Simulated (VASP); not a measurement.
# Si2Sb5Se (P-3m1) in VASP: single point with PBE

Aim: the single point of Si2Sb5Se with PBE.

All numbers are computed with VASP 6.6.1; they aren't measurements. Logs are shortened: lines on timing, memory, paths and dates and some standing lists are left out, and cuts for length are marked.

## Step 1: The cell of the first run

The structure is trigonal, space group P-3m1 (No. 164). The conventional cell has a = 6.092 Å, b = 6.092 Å, c = 8.448 Å, α = 90.00°, β = 90.00°, γ = 120.00°. Within 3.8 Å of Si (site symmetry 3m) lie 6 Sb at 2.86 to 3.57 Å. Within 3.8 Å of Sb (site symmetry 2/m) lie 2 Si at 2.86 Å and 4 Sb at 3.05 Å and 2 Se at 3.05 Å. Sb (site symmetry 3m) has 1 Sb at 2.76 Å and 1 Se at 2.85 Å and 3 Si at 3.57 Å within 3.6 Å. Within 3.7 Å of Se (site symmetry -3m) lie 8 Sb at 2.85 to 3.05 Å.

The cell was generated, and may not be a known phase.

## Step 2: Single point, PBE

The input, INCAR:

```
SYSTEM = Si2Sb5Se
ALGO = Normal ; EDIFF = 1E-6
ENCUT = 500 ; GGA = PE
GGA_COMPAT = .FALSE. ; ISIF = 2
ISMEAR = 0 ; LASPH = .TRUE.
LCHARG = .TRUE. ; LELF = .TRUE.
LREAL = .FALSE. ; LVHAR = .TRUE.
LWAVE = .FALSE. ; NBANDS = 30
NELM = 120 ; PREC = Accurate
SIGMA = 0.2
```

The input, KPOINTS:

```
k-points
0
G
  4 4 2
  0 0 0
```

The input, POSCAR:

```
Si2Sb5Se
1.0
    6.0915837537      0.0000000033      0.0000000000
   -3.0457918797      5.2754662783      0.0000000000
    0.0000000000      0.0000000000      8.4480184538
Si Sb Se
2 5 1
Direct
    0.3333333333      0.6666666667      0.2336377123
    0.6666666667      0.3333333333      0.7663622877
    0.5000000000      0.0000000000      0.5000000000
    0.0000000000      0.5000000000      0.5000000000
    0.5000000000      0.5000000000      0.5000000000
    0.0000000000      0.0000000000      0.1631662162
    0.0000000000      0.0000000000      0.8368337838
    0.0000000000      0.0000000000      0.5000000000
```

Potentials or basis: VASP PAW PBE potentials, release 64 (Si, Sb, Se).

Run with:

```sh
$ cat potpaw_PBE.64/Si/POTCAR potpaw_PBE.64/Sb/POTCAR potpaw_PBE.64/Se/POTCAR > POTCAR
$ mpirun -np 1 vasp_std > vasp.out
```

OUTCAR:

```text
SYSTEM = Si2Sb5Se
   EDIFF = 1E-6
   ENCUT = 500
   GGA = PE
   ISIF = 2
   ISMEAR = 0
   LASPH = .TRUE.
   LREAL = .FALSE.
   NELM = 120
   PREC = Accurate

 ion  position               nearest neighbor table
   1  0.333  0.667  0.234-   3 2.86   4 2.86   5 2.86
   2  0.667  0.333  0.766-   3 2.86   4 2.86   5 2.86
   3  0.500  0.000  0.500-   1 2.86   2 2.86   5 3.05   5 3.05   4 3.05   4 3.05   8 3.05   8 3.05

   4  0.000  0.500  0.500-   1 2.86   2 2.86   8 3.05   8 3.05   3 3.05   3 3.05   5 3.05   5 3.05

   5  0.500  0.500  0.500-   1 2.86   2 2.86   3 3.05   3 3.05   8 3.05   8 3.05   4 3.05   4 3.05

   6  0.000  0.000  0.163-   7 2.76   8 2.85
   7  0.000  0.000  0.837-   6 2.76   8 2.85
   8  0.000  0.000  0.500-   6 2.85   7 2.85   4 3.05   4 3.05   5 3.05   5 3.05   3 3.05   3 3.05

  LATTYP: Found a hexagonal cell.
 ALAT       =     6.0915837537
 C/A-ratio  =     1.3868344909

  Lattice vectors:

 A1 = (   6.0915837537,   0.0000000033,   0.0000000000)
 A2 = (  -3.0457918797,   5.2754662783,   0.0000000000)
 A3 = (   0.0000000000,   0.0000000000,   8.4480184538)

Analysis of symmetry for initial positions (statically):
=====================================================================
 Subroutine PRICEL returns:
 Original cell was already a primitive cell.

 Routine SETGRP: Setting up the symmetry group for a
 hexagonal supercell.

 Subroutine GETGRP returns: Found 12 space group operations
 (whereof 12 operations were pure point group operations)
 out of a pool of 24 trial point group operations.

The static configuration has the point symmetry D_3d.

Analysis of symmetry for dynamics (positions and initial velocities):
=====================================================================
 Subroutine PRICEL returns:
 Original cell was already a primitive cell.

 Routine SETGRP: Setting up the symmetry group for a
 hexagonal supercell.

 Subroutine GETGRP returns: Found 12 space group operations
 (whereof 12 operations were pure point group operations)
 out of a pool of 24 trial point group operations.

The dynamic configuration has the point symmetry D_3d.

 Subroutine INISYM returns: Found 12 space group operations
 (whereof 12 operations are pure point group operations),
 and found     1 'primitive' translations

----------------------------------------------------------------------------------------

                                     Primitive cell

  volume of cell :     271.4851

  direct lattice vectors                    reciprocal lattice vectors
     6.091583754  0.000000003  0.000000000     0.164160921  0.094778352  0.000000000
    -3.045791880  5.275466278  0.000000000    -0.000000000  0.189556704  0.000000000
     0.000000000  0.000000000  8.448018454     0.000000000  0.000000000  0.118370954

  length of vectors
     6.091583754  6.091583754  8.448018454     0.189556704  0.189556704  0.118370954

  position of ions in fractional coordinates (direct lattice)
     0.333333333  0.666666667  0.233637712
     0.666666667  0.333333333  0.766362288
     0.500000000  1.000000000  0.500000000
     0.000000000  0.500000000  0.500000000
     0.500000000  0.500000000  0.500000000
     0.000000000  0.000000000  0.163166216
     0.000000000  0.000000000  0.836833784
     0.000000000  0.000000000  0.500000000

  ion indices of the primitive-cell ions
   primitive index   ion index
                 1           1
                 2           2
                 3           3
                 4           4
                 5           5
                 6           6
                 7           7
                 8           8

----------------------------------------------------------------------------------------

 KPOINTS: k-points

Automatic generation of k-mesh.
 Grid dimensions read from file:
 generate k-points for:    4    4    2

 Generating k-lattice:

  Cartesian coordinates                     Fractional coordinates (reciprocal lattice)
     0.041040230  0.023694588  0.000000000     0.250000000  0.000000000  0.000000000
    -0.000000000  0.047389176  0.000000000    -0.000000000  0.250000000  0.000000000
     0.000000000  0.000000000  0.059185477     0.000000000  0.000000000  0.500000000

  Length of vectors
     0.047389176  0.047389176  0.059185477

  Shift w.r.t. Gamma in fractional coordinates (k-lattice)
     0.000000000  0.000000000  0.000000000

 Subroutine IBZKPT returns following result:
 ===========================================

 Found      8 irreducible k-points:

 Following reciprocal coordinates:
            Coordinates               Weight
  0.000000  0.000000  0.000000      1.000000
  0.250000  0.000000  0.000000      6.000000
  0.500000  0.000000  0.000000      3.000000
  0.250000  0.250000  0.000000      6.000000
  0.000000  0.000000  0.500000      1.000000
  0.250000  0.000000  0.500000      6.000000
  0.500000  0.000000  0.500000      3.000000
  0.250000  0.250000  0.500000      6.000000
   k-points           NKPTS =      8   k-points in BZ     NKDIM =      8   number of bands    NBANDS=     30
   number of dos      NEDOS =    301   number of ions     NIONS =      8
   total plane-waves  NPLWV = 147456
   dimension x,y,z NGX =    48 NGY =   48 NGZ =   64
   dimension x,y,z NGXF=    96 NGYF=   96 NGZF=  128
   ions per type =               2   5   1
   NGX,Y,Z   is equivalent  to a cutoff of  13.10, 13.10, 12.59 a.u.
   NGXF,Y,Z  is equivalent  to a cutoff of  26.20, 26.20, 25.19 a.u.
 SYSTEM =  Si2Sb5Se
   PREC   = accura    normal or accurate (medium, high low for compatibility)
   ISTART =      0    job   : 0-new  1-cont  2-samecut
   ICHARG =      2    charge: 1-file 2-atom 10-const
   ISPIN  =      1    spin polarized calculation?
   LNONCOLLINEAR =      F non collinear calculations
   LSORBIT =      F    spin-orbit coupling
   LASPH  =      T    aspherical Exc in radial PAW
   ENCUT  =  500.0 eV  36.75 Ry    6.06 a.u.  11.11 11.11 15.40*2*pi/ulx,y,z
   NELM   =    120;   NELMIN=  2; NELMDL= -5     # of ELM steps
   EDIFF  = 0.1E-05   stopping-criterion for ELM
   LREAL  =      F    real-space projection
   EDIFFG = 0.1E-04   stopping-criterion for IOM
   NSW    =      0    number of steps for IOM
   IBRION =     -1    ionic relax: 0-MD 1-quasi-New 2-CG
   NFREE  =      0    steps in history (QN), initial steepest desc. (CG)
   ISIF   =      2    stress and relaxation
   ISYM   =      2    0-nonsym 1-usesym 2-fastsym
   POTIM  = 0.5000    time-step for ionic-motion
   TEBEG  =    0.0;   TEEND  =   0.0 temperature during run
   PSTRESS=    0.0 pullay stress
   NELECT =      39.0000    total number of electrons
   NUPDOWN=      -1.0000    fix difference up-down
   EMIN   =  10.00;   EMAX   =-10.00  energy-range for DOS
   EFERMI =   0.00;   METHOD = LEGACY
   ISMEAR =     0;   SIGMA  =   0.20  broadening in eV -4-tet -1-fermi 0-gaus
   EFERMI_NEDOS =   21; number of points for ismear=-14 and -15
   IALGO  =     38    algorithm
   IMIX   =      4    mixing-type and parameters
     AMIX     =   0.40;   BMIX     =  1.00
     AMIX_MAG =   1.60;   BMIX_MAG =  1.00
  volume/ion in A,a.u.               =      33.94       229.01
  Fermi-wavevector in a.u.,A,eV,Ry     =   0.857395  1.620242 10.002004  0.735127
  Thomas-Fermi vector in A             =   1.974442
   LORBIT       =      0    0 simple, 1 ext, 2 COOP (PROOUT), +10 PAW based schemes
   GGA     = PE    functional components
   LHFCALC =     F    Hartree Fock is set to
   AEXX    =    0.0000 exact exchange contribution
   IVDW    =     0    specifies the selected vdW correction
   LEPSILON=     F    determine dielectric tensor
   LRPA    =     F    only Hartree local field effects (RPA)
 non-spin polarized calculation
 Gauss-broadening in eV      SIGMA  =   0.20
  energy-cutoff  :      500.00
  volume of cell :      271.49
 maximum number of plane-waves:      6954
 NGX is ok and might be reduce to    48

 number of electron      39.0000001 magnetization

 Free energy of the ion-electron system (eV)
  ---------------------------------------------------
  ext. energy  EPLUGINS =         0.00000000
  ---------------------------------------------------
  free energy    TOTEN  =       -29.53487701 eV

  energy without entropy =      -29.42614921  energy(sigma->0) =      -29.48051311

 E-fermi :   4.2143     XC(G=0):  -8.3079

 val. band max:        4.1904993434   @ k =   0.2500   0.0000   0.0000
 cond. band min:       4.3192431788   @ k =   0.2500   0.0000   0.0000
 fundamental gap:      0.1287438355
 Fermi energy:         4.2142714111

 k-point     1 :       0.0000    0.0000    0.0000
  band No.  band energies     occupation
      1     -10.2609      2.00000
      2      -7.0624      2.00000
      3      -5.4481      2.00000
      4      -4.7593      2.00000
      5      -3.8183      2.00000
      6      -3.8183      2.00000
[... 22 lines left out ...]
     29       8.6845      0.00000
     30       9.0485      0.00000

 k-point     2 :       0.2500    0.0000    0.0000
  band No.  band energies     occupation
      1     -10.1126      2.00000
      2      -7.2519      2.00000
      3      -5.4497      2.00000
      4      -5.4046      2.00000
      5      -4.2870      2.00000
      6      -4.2135      2.00000
[... 22 lines left out ...]
     29       7.9137      0.00000
     30       8.4473      0.00000

 k-point     3 :       0.5000    0.0000    0.0000
  band No.  band energies     occupation
      1      -9.9328      2.00000
      2      -7.4709      2.00000
      3      -6.0642      2.00000
      4      -5.3655      2.00000
      5      -4.4729      2.00000
      6      -4.1186      2.00000
[... 154 lines left out ...]
     29       7.7113      0.00000
     30       8.1784      0.00000

 k-point     8 :       0.2500    0.2500    0.5000
  band No.  band energies     occupation
      1      -9.9310      2.00000
      2      -7.3006      2.00000
      3      -6.4796      2.00000
      4      -5.7103      2.00000
      5      -3.8942      2.00000
      6      -3.1061      2.00000
[... 22 lines left out ...]
     29       7.6844      0.00000
     30       7.7268      0.00000

------------------------ aborting loop because EDIFF is reached ----------------------------------------

  FORCE on cell =-STRESS in cart. coord.  units (eV):
  Direction    XX          YY          ZZ          XY          YZ          ZX
  --------------------------------------------------------------------------------------
  -------------------------------------------------------------------------------------
  Total        1.0280109      1.0280109      0.4903551      0.0000000      0.0000000      0.0000000
  in kB        6.0668378      6.0668378      2.8938457      0.0000000      0.0000000      0.0000000
  external PRESSURE =       5.0091738 kB  Pullay stress =       0.0000000 kB

 VOLUME and BASIS-vectors are now :
 -----------------------------------------------------------------------------
  energy-cutoff  :      500.00
  volume of cell :      271.49
      direct lattice vectors                 reciprocal lattice vectors
     6.091583754  0.000000003  0.000000000     0.164160921  0.094778352  0.000000000
    -3.045791880  5.275466278  0.000000000    -0.000000000  0.189556704  0.000000000
     0.000000000  0.000000000  8.448018454     0.000000000  0.000000000  0.118370954

 POSITION                                       TOTAL-FORCE (eV/Angst)
 -----------------------------------------------------------------------------------
     -0.00000      3.51698      1.97378        -0.000000      0.000000      0.025270
      3.04579      1.75849      6.47424         0.000000     -0.000000     -0.025270
      3.04579      0.00000      4.22401        -0.000000      0.000000      0.000000
     -1.52290      2.63773      4.22401        -0.000000      0.000000      0.000000
      1.52290      2.63773      4.22401        -0.000000      0.000000      0.000000
      0.00000      0.00000      1.37843         0.000000      0.000000      0.068504
      0.00000      0.00000      7.06959        -0.000000      0.000000     -0.068504
      0.00000      0.00000      4.22401        -0.000000      0.000000      0.000000
 -----------------------------------------------------------------------------------
    total drift:                               -0.000000      0.000000     -0.000000

  FREE ENERGIE OF THE ION-ELECTRON SYSTEM (eV)
  ---------------------------------------------------
  free  energy   TOTEN  =       -29.5348770053 eV

  energy  without entropy=      -29.4261492133  energy(sigma->0) =      -29.48051311
```

It took 1.8 min on 1 thread of Intel Xeon 8481C, shared host; peak memory 0.41 GiB.

What came out:

* Free energy: -29.5349 eV
* Pressure: 0.5 GPa
* Largest force: 0.069 eV/Å
* Band gap on the k mesh: zero (an odd number of electrons rules out a gap without spin polarisation)

Forces in eV/Å, atoms in the order of the input:
```
Si   0.000  0.000  0.025
Si   0.000  0.000 -0.025
Sb   0.000  0.000  0.000
Sb   0.000  0.000  0.000
Sb   0.000  0.000  0.000
Sb   0.000  0.000  0.069
Sb   0.000  0.000 -0.069
Se   0.000  0.000  0.000
```

Caveat: the k points lie up to 0.37 Å⁻¹ apart, too coarse for converged energies and pressures of a metal; spin-orbit coupling is left out, which moves the levels of the heavy elements; an odd number of electrons without spin polarisation forces a metal; a magnetic or distorted state may lie lower.

The gap in the log of VASP goes by the Fermi energy; the results here count the filled bands.